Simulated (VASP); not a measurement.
# Tm2SiO (C2/m) in VASP: single point with PBE

Aim: the single point of Tm2SiO with PBE.

Everything below comes from runs of VASP 6.6.1. Logs are shortened: lines on timing, memory, paths and dates and some standing lists are left out, and cuts for length are marked.

### 1 The cell of the first run

The typed cell holds 4 atoms: a = 5.181 Å, b = 5.181 Å, c = 3.366 Å, α = 108.89°, β = 108.89°, γ = 94.16°.

The cell was generated, and may not be a known phase.

### 2 Single point, PBE

INCAR reads:

```
PREC = Accurate
ENCUT = 600
EDIFF = 1E-6
ISMEAR = 0
SIGMA = 0.15
LREAL = F
LASPH = T
NELM = 200
ALGO = Normal
ISIF = 2
LWAVE = F
LCHARG = F
GGA = PE
NBANDS = 22
GGA_COMPAT = F
LMAXMIX = 6
```

KPOINTS reads:

```
regular mesh
0
Gamma
  3 3 4
```

POSCAR reads:

```
Tm2SiO
1.0
    3.5278543807     -3.7938264386      0.0015915115
    3.5278543807      3.7938264386      0.0015915115
   -1.6017786685      0.0000000000      2.9601208513
Tm Si O
2 1 1
Direct
    0.1979858927      0.8020141073      0.5000000000
    0.8020141073      0.1979858927      0.5000000000
    0.5000000000      0.5000000000      0.0000000000
    0.0000000000      0.0000000000      0.0000000000
```

Potentials or basis: VASP PAW PBE potentials, release 64 (Tm_3, Si, O), 4f in core.

The run is started by

```console
$ cat potpaw_PBE.64/Tm_3/POTCAR potpaw_PBE.64/Si/POTCAR potpaw_PBE.64/O/POTCAR > POTCAR
$ mpirun -np 1 vasp_std > vasp.out
```

OUTCAR:

```text
PREC = Accurate
   ENCUT = 600
   EDIFF = 1E-6
   ISMEAR = 0
   LREAL = F
   LASPH = T
   NELM = 200
   ISIF = 2
   GGA = PE

 ion  position               nearest neighbor table
   1  0.198  0.802  0.500-   4 2.26   4 2.26   3 2.84   3 2.84   2 3.00   3 3.45   3 3.45   2 3.62
                             2 3.62   2 3.62   2 3.62
   2  0.802  0.198  0.500-   4 2.26   4 2.26   3 2.84   3 2.84   1 3.00   3 3.45   3 3.45   1 3.62
                             1 3.62   1 3.62   1 3.62
   3  0.500  0.500  0.000-   1 2.84   2 2.84   1 2.84   2 2.84   1 3.45   2 3.45   1 3.45   2 3.45

   4  0.000  0.000  0.000-   1 2.26   2 2.26   1 2.26   2 2.26

  LATTYP: Found a base centered monoclinic cell.
 ALAT       =     7.0557094794
 B/A-ratio  =     1.0753919077
 C/A-ratio  =     0.4770194951
 COS(beta)  =    -0.4755141267

  Lattice vectors:

 A1 = (   3.5278543807,  -3.7938264386,   0.0015915115)
 A2 = (   3.5278543807,   3.7938264386,   0.0015915115)
 A3 = (  -1.6017786685,   0.0000000000,   2.9601208513)

Analysis of symmetry for initial positions (statically):
=====================================================================
 Subroutine PRICEL returns:
 Original cell was already a primitive cell.

 Routine SETGRP: Setting up the symmetry group for a
 base centered monoclinic supercell.

 Subroutine GETGRP returns: Found  4 space group operations
 (whereof  4 operations were pure point group operations)
 out of a pool of  4 trial point group operations.

The static configuration has the point symmetry C_2h.

Analysis of symmetry for dynamics (positions and initial velocities):
=====================================================================
 Subroutine PRICEL returns:
 Original cell was already a primitive cell.

 Routine SETGRP: Setting up the symmetry group for a
 base centered monoclinic supercell.

 Subroutine GETGRP returns: Found  4 space group operations
 (whereof  4 operations were pure point group operations)
 out of a pool of  4 trial point group operations.

The dynamic configuration has the point symmetry C_2h.

 Subroutine INISYM returns: Found  4 space group operations
 (whereof  4 operations are pure point group operations),
 and found     1 'primitive' translations

----------------------------------------------------------------------------------------

                                     Primitive cell

  volume of cell :      79.2563

  direct lattice vectors                    reciprocal lattice vectors
     3.527854381 -3.793826439  0.001591512     0.141694616 -0.131793061  0.076673699
     3.527854381  3.793826439  0.001591512     0.141694616  0.131793061  0.076673699
    -1.601778668  0.000000000  2.960120851    -0.000152364  0.000000000  0.337741598

  length of vectors
     5.180625263  5.180625263  3.365710974     0.208148100  0.208148100  0.337741632

  position of ions in fractional coordinates (direct lattice)
     0.197985893  0.802014107  0.500000000
     0.802014107  0.197985893  0.500000000
     0.500000000  0.500000000  0.000000000
     0.000000000  0.000000000  0.000000000

  ion indices of the primitive-cell ions
   primitive index   ion index
                 1           1
                 2           2
                 3           3
                 4           4

----------------------------------------------------------------------------------------

 KPOINTS: regular mesh

Automatic generation of k-mesh.
 Grid dimensions read from file:
 generate k-points for:    3    3    4

 Generating k-lattice:

  Cartesian coordinates                     Fractional coordinates (reciprocal lattice)
     0.047231539 -0.043931020  0.025557900     0.333333333 -0.000000000  0.000000000
     0.047231539  0.043931020  0.025557900    -0.000000000  0.333333333  0.000000000
    -0.000038091  0.000000000  0.084435399     0.000000000  0.000000000  0.250000000

  Length of vectors
     0.069382700  0.069382700  0.084435408

  Shift w.r.t. Gamma in fractional coordinates (k-lattice)
     0.000000000  0.000000000  0.000000000

 Subroutine IBZKPT returns following result:
 ===========================================

 Found     14 irreducible k-points:

 Following reciprocal coordinates:
            Coordinates               Weight
  0.000000  0.000000  0.000000      1.000000
  0.333333 -0.000000 -0.000000      4.000000
  0.333333  0.333333 -0.000000      2.000000
 -0.333333  0.333333  0.000000      2.000000
  0.000000  0.000000  0.250000      2.000000
  0.333333 -0.000000  0.250000      4.000000
 -0.333333  0.000000  0.250000      4.000000
  0.333333  0.333333  0.250000      2.000000
 -0.333333  0.333333  0.250000      4.000000
 -0.333333 -0.333333  0.250000      2.000000
  0.000000  0.000000  0.500000      1.000000
  0.333333 -0.000000  0.500000      4.000000
  0.333333  0.333333  0.500000      2.000000
 -0.333333  0.333333  0.500000      2.000000
   k-points           NKPTS =     14   k-points in BZ     NKDIM =     14   number of bands    NBANDS=     22
   number of dos      NEDOS =    301   number of ions     NIONS =      4
   total plane-waves  NPLWV =  49392
   dimension x,y,z NGX =    42 NGY =   42 NGZ =   28
   dimension x,y,z NGXF=    84 NGYF=   84 NGZF=   56
   ions per type =               2   1   1
   NGX,Y,Z   is equivalent  to a cutoff of  13.48, 13.48, 13.83 a.u.
   NGXF,Y,Z  is equivalent  to a cutoff of  26.96, 26.96, 27.66 a.u.
 SYSTEM =  unknown system
   PREC   = accura    normal or accurate (medium, high low for compatibility)
   ISTART =      0    job   : 0-new  1-cont  2-samecut
   ICHARG =      2    charge: 1-file 2-atom 10-const
   ISPIN  =      1    spin polarized calculation?
   LNONCOLLINEAR =      F non collinear calculations
   LSORBIT =      F    spin-orbit coupling
   LASPH  =      T    aspherical Exc in radial PAW
   ENCUT  =  600.0 eV  44.10 Ry    6.64 a.u.  10.35 10.35  6.72*2*pi/ulx,y,z
   NELM   =    200;   NELMIN=  2; NELMDL= -5     # of ELM steps
   EDIFF  = 0.1E-05   stopping-criterion for ELM
   LREAL  =      F    real-space projection
   EDIFFG = 0.1E-04   stopping-criterion for IOM
   NSW    =      0    number of steps for IOM
   IBRION =     -1    ionic relax: 0-MD 1-quasi-New 2-CG
   NFREE  =      0    steps in history (QN), initial steepest desc. (CG)
   ISIF   =      2    stress and relaxation
   ISYM   =      2    0-nonsym 1-usesym 2-fastsym
   POTIM  = 0.5000    time-step for ionic-motion
   TEBEG  =    0.0;   TEEND  =   0.0 temperature during run
   PSTRESS=    0.0 pullay stress
   NELECT =      28.0000    total number of electrons
   NUPDOWN=      -1.0000    fix difference up-down
   EMIN   =  10.00;   EMAX   =-10.00  energy-range for DOS
   EFERMI =   0.00;   METHOD = LEGACY
   ISMEAR =     0;   SIGMA  =   0.15  broadening in eV -4-tet -1-fermi 0-gaus
   EFERMI_NEDOS =   21; number of points for ismear=-14 and -15
   IALGO  =     38    algorithm
   IMIX   =      4    mixing-type and parameters
     AMIX     =   0.40;   BMIX     =  1.00
     AMIX_MAG =   1.60;   BMIX_MAG =  1.00
  volume/ion in A,a.u.               =      19.81       133.71
  Fermi-wavevector in a.u.,A,eV,Ry     =   1.157310  2.186999 18.223183  1.339366
  Thomas-Fermi vector in A             =   2.293922
   LORBIT       =      0    0 simple, 1 ext, 2 COOP (PROOUT), +10 PAW based schemes
   GGA     = PE    functional components
   LHFCALC =     F    Hartree Fock is set to
   AEXX    =    0.0000 exact exchange contribution
   IVDW    =     0    specifies the selected vdW correction
   LEPSILON=     F    determine dielectric tensor
   LRPA    =     F    only Hartree local field effects (RPA)
 non-spin polarized calculation
 Gauss-broadening in eV      SIGMA  =   0.15
  energy-cutoff  :      600.00
  volume of cell :       79.26
 maximum number of plane-waves:      2661
 NGX is ok and might be reduce to    42

 number of electron      27.9999996 magnetization

 Free energy of the ion-electron system (eV)
  ---------------------------------------------------
  ext. energy  EPLUGINS =         0.00000000
  ---------------------------------------------------
  free energy    TOTEN  =       -25.17415616 eV

  energy without entropy =      -25.14356791  energy(sigma->0) =      -25.15886204

 E-fermi :   4.2954     XC(G=0): -10.3110

 val. band max:        4.2803944882   @ k =   0.3333  -0.0000  -0.0000
 cond. band min:       4.3359025734   @ k =   0.3333  -0.0000   0.2500
 fundamental gap:      0.0555080852
 Fermi energy:         4.2954424457

 k-point     1 :       0.0000    0.0000    0.0000
  band No.  band energies     occupation
      1     -21.6658      2.00000
      2     -21.3141      2.00000
      3     -21.0927      2.00000
      4     -20.8811      2.00000
      5     -20.8707      2.00000
      6     -20.8218      2.00000
[... 14 lines left out ...]
     21       8.8961      0.00000
     22      10.4397      0.00000

 k-point     2 :       0.3333   -0.0000   -0.0000
  band No.  band energies     occupation
      1     -21.6730      2.00000
      2     -21.2740      2.00000
      3     -21.1417      2.00000
      4     -20.8940      2.00000
      5     -20.8815      2.00000
      6     -20.7989      2.00000
[... 14 lines left out ...]
     21       9.1909      0.00000
     22       9.9476      0.00000

 k-point     3 :       0.3333    0.3333   -0.0000
  band No.  band energies     occupation
      1     -21.6983      2.00000
      2     -21.3158      2.00000
      3     -21.1030      2.00000
      4     -20.9148      2.00000
      5     -20.8609      2.00000
      6     -20.7783      2.00000
[... 14 lines left out ...]
     21       8.5665      0.00000
     22       8.9246      0.00000
[... 226 lines left out ...]
 k-point    13 :       0.3333    0.3333    0.5000
  band No.  band energies     occupation
      1     -21.6125      2.00000
      2     -21.4369      2.00000
      3     -21.2870      2.00000
      4     -21.1867      2.00000
      5     -21.1112      2.00000
      6     -20.8030      2.00000
[... 14 lines left out ...]
     21       9.2305      0.00000
     22       9.4303      0.00000

 k-point    14 :      -0.3333    0.3333    0.5000
  band No.  band energies     occupation
      1     -21.6203      2.00000
      2     -21.4321      2.00000
      3     -21.3315      2.00000
      4     -21.1444      2.00000
      5     -21.0957      2.00000
      6     -20.8125      2.00000
[... 14 lines left out ...]
     21       9.9885      0.00000
     22      10.1370      0.00000

------------------------ aborting loop because EDIFF is reached ----------------------------------------

  FORCE on cell =-STRESS in cart. coord.  units (eV):
  Direction    XX          YY          ZZ          XY          YZ          ZX
  --------------------------------------------------------------------------------------
  -------------------------------------------------------------------------------------
  Total        0.2741058      0.7666872      0.5525633      0.0000000      0.0000000     -0.2517626
  in kB        5.5410904     15.4986982     11.1701506      0.0000000      0.0000000     -5.0894185
  external PRESSURE =      10.7366464 kB  Pullay stress =       0.0000000 kB

 VOLUME and BASIS-vectors are now :
 -----------------------------------------------------------------------------
  energy-cutoff  :      600.00
  volume of cell :       79.26
      direct lattice vectors                 reciprocal lattice vectors
     3.527854381 -3.793826439  0.001591512     0.141694616 -0.131793061  0.076673699
     3.527854381  3.793826439  0.001591512     0.141694616  0.131793061  0.076673699
    -1.601778668  0.000000000  2.960120851    -0.000152364  0.000000000  0.337741598

 POSITION                                       TOTAL-FORCE (eV/Angst)
 -----------------------------------------------------------------------------------
      2.72697      2.29158      1.48165        -0.000000     -0.094306     -0.000000
      2.72697     -2.29158      1.48165        -0.000000      0.094306      0.000000
      3.52785      0.00000      0.00159         0.000000     -0.000000     -0.000000
      0.00000      0.00000      0.00000         0.000000      0.000000     -0.000000
 -----------------------------------------------------------------------------------
    total drift:                                0.000000      0.000000     -0.000000

  FREE ENERGIE OF THE ION-ELECTRON SYSTEM (eV)
  ---------------------------------------------------
  free  energy   TOTEN  =       -25.1741561606 eV

  energy  without entropy=      -25.1435679117  energy(sigma->0) =      -25.15886204
```

Wall time 33 s (1 thread of AMD EPYC 7R43 (Zen 3), shared host); peak memory 0.19 GiB.

Results:

* Free energy: -25.1742 eV
* Pressure: 1.1 GPa
* Largest force: 0.094 eV/Å
* Band gap on the k mesh: zero (bands 14 and 15 overlap by 0.98 eV)

Forces on the atoms (eV/Å):
```
Tm   0.000 -0.094  0.000
Tm   0.000  0.094  0.000
Si   0.000  0.000  0.000
O    0.000  0.000  0.000
```

Caveat: the k points lie up to 0.53 Å⁻¹ apart, too coarse for converged energies and pressures of a metal; spin-orbit coupling is left out, which moves the levels of the heavy elements; the 4f electrons are frozen in the core, so they carry no moment and show no levels; the run has no spin polarisation. With open d or f shells a metallic result of PBE can be an artefact of self-interaction; +U or a hybrid may open a gap.

The gap in the log of VASP goes by the Fermi energy; the results here count the filled bands.